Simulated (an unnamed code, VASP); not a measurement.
# Ga2O3 in VASP and in the unnamed code

POSCAR

```
Ga2O3
1.0
    6.1274133102     -1.5195579471     -0.0026133726
    6.1274133102      1.5195579471     -0.0026133726
   -1.3836386939      0.0000000000      5.6410835831
Ga O
4 6
Direct
    0.3412592123      0.3412592123      0.6855528744
    0.6587407877      0.6587407877      0.3144471256
    0.9094930863      0.9094930863      0.2052289478
    0.0905069137      0.0905069137      0.7947710522
    0.5037036315      0.5037036315      0.7437495302
    0.4962963685      0.4962963685      0.2562504698
    0.8266558524      0.8266558524      0.4364660323
    0.1733441476      0.1733441476      0.5635339677
    0.1642075762      0.1642075762      0.1091301579
    0.8357924238      0.8357924238      0.8908698421
```

File INCAR.step1:

```
SYSTEM = Ga2O3
ALGO     = Normal         ! electronic algorithm
EDIFF    = 1E-4           ! SCF threshold, eV
ENCUT    = 520            ! plane-wave cutoff, eV
GGA      = PE             ! functional
ISMEAR   = 0              ! smearing method
LASPH    = .True.         ! aspherical terms in the spheres
LCHARG   = .False.        ! write CHGCAR
LREAL    = .False.        ! projectors in reciprocal space
LWAVE    = .True.         ! write WAVECAR
NBANDS   = 55             ! bands
NELM     = 60             ! most SCF steps
PREC     = Accurate       ! precision mode
SIGMA    = 0.01           ! smearing width, eV
```

INCAR.step2

```
SYSTEM = Ga2O3
ALGO     = Normal         ! electronic algorithm
EDIFF    = 1E-6           ! SCF threshold, eV
ENCUT    = 520            ! plane-wave cutoff, eV
ISIF     = 2              ! what is computed and relaxed
ISMEAR   = 0              ! smearing method
ISTART   = 1            
LASPH    = .True.         ! aspherical terms in the spheres
LCHARG   = .False.        ! write CHGCAR
LMIXTAU  = .True.       
LREAL    = .False.        ! projectors in reciprocal space
LWAVE    = .False.        ! write WAVECAR
METAGGA  = R2SCAN         ! meta-GGA
NBANDS   = 55             ! bands
NELM     = 60             ! most SCF steps
PREC     = Accurate       ! precision mode
SIGMA    = 0.01           ! smearing width, eV
```

Contents of KPOINTS:

```
k-points
0
Gamma
  8 8 4
  0 0 0
```

Input for the unnamed code:

```yaml
crystal:
  lattice:
    - [6.1274133102, -1.5195579471, -0.0026133726]
    - [6.1274133102, 1.5195579471, -0.0026133726]
    - [-1.3836386939, 0.0, 5.6410835831]
  atoms:
    - { symbol: Ga, position: [0.3412592123, 0.3412592123, 0.6855528744] }
    - { symbol: Ga, position: [0.6587407877, 0.6587407877, 0.3144471256] }
    - { symbol: Ga, position: [0.9094930863, 0.9094930863, 0.2052289478] }
    - { symbol: Ga, position: [0.0905069137, 0.0905069137, 0.7947710522] }
    - { symbol: O, position: [0.5037036315, 0.5037036315, 0.7437495302] }
    - { symbol: O, position: [0.4962963685, 0.4962963685, 0.2562504698] }
    - { symbol: O, position: [0.8266558524, 0.8266558524, 0.4364660323] }
    - { symbol: O, position: [0.1733441476, 0.1733441476, 0.5635339677] }
    - { symbol: O, position: [0.1642075762, 0.1642075762, 0.1091301579] }
    - { symbol: O, position: [0.8357924238, 0.8357924238, 0.8908698421] }
kpoints:
  mp_grid: { grid: [8, 8, 4] }
  band_path:
    path:
      - [0.0, 0.0, 0.0]
      - [-0.2663035877, 0.2663035877, 0.0]
      - [-0.7336964123, -0.2663035877, 0.0]
      - [-0.5, -0.5, 0.0]
      - [-0.5, -0.5, 0.5]
      - [-0.7419050367, -0.2580949633, 0.5]
      - [-0.2580949633, 0.2580949633, 0.5]
      - [0.0, 0.0, 0.5]
      - [-0.5, 0.0, 0.5]
      - [0.447917, -0.458333, -0.5]
    npoints: 1
hamiltonian:
  xc: r2scan
scf:
  occupations: { method: fixed }
  n_extra_bands: 6
output:
  forces: true
  stress: true
  eigenvalues: true
```

Alike in both runs: task single point; functional r2SCAN; k mesh 8 × 8 × 4; no spin polarisation.

|  | VASP | unnamed code |
| --- | --- | --- |
| version | VASP 6.6.1 | unnamed code |
| potentials or method | VASP PAW PBE potentials, release 64 (Ga_d, O) | plane waves, PAW |
| plane-wave cutoff (eV) | 520 | 500 |
| occupations | gaussian, width 0.01 eV | fixed |
| valence electrons in the cell | 88 | 88 |

```csv
,VASP,unnamed code,unnamed code less VASP
gap on the k mesh at the Fermi level (eV),3.01,3.03,+0.020
pressure (GPa),1.8,0.0,-1.81
"traceless stress, the component that is largest in VASP (GPa)",0.20,0.00,-0.206
rms of the force components (eV/Å),0.036,0.001,-0.0349
```

VASP's potentials were made for PBE, not for r2SCAN. Atom by atom the forces differ by 0.035 eV/Å (rms over components).

Time and hardware:

- unnamed code: 18 s of wall time on 4 threads of an AMD EPYC 7R43 (Zen 3), started by `dft run input.yaml --threads 4 --pin off --max-ram 6451MiB --backend cpu --events-out ev --progress --plain --runs-dir out`.

Each run was timed once on a host shared with other jobs, which can slow it. A time includes anything else that the run computed. The unnamed code was a development build.
